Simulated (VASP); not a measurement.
Ba, 1 atom in the cell. The structure is cubic, space group Fm-3m (No. 225). The conventional cell has a = 6.469 Å, b = 6.469 Å, c = 6.469 Å, α = 90.00°, β = 90.00°, γ = 90.00°. This isn't the form of Ba at room conditions, which is bcc.

- Program: VASP 6.6.1
- Task: single point
- Functional: BLYP
- Potentials or basis: VASP PAW PBE potentials, release 64 (Ba_sv)
- Cutoff: 520 eV
- k mesh: 7 × 7 × 7
- Occupations: fermi-dirac, width 0.05 eV
- Spin: no spin polarisation
- Dipole correction: no
- Further INCAR settings: ALGO = Normal; EDIFF = 1e-06; NBANDS = 11

Potentials or basis: VASP PAW PBE potentials, release 64 (Ba_sv).

The run is started by

```bash
$ cat potpaw_PBE.64/Ba_sv/POTCAR > POTCAR
$ mpirun -np 1 vasp_std > vasp.out
```

Hardware: 1 thread of Intel(R) Xeon(R) 6975P-C (Granite Rapids), on a shared host.

Q: Estimate the wall time of this run.

A: Run time: 18 s on 1 thread of Intel(R) Xeon(R) 6975P-C (Granite Rapids), on a shared host, peak memory 0.2 GiB. Counts: scf iterations 11, k points 20.
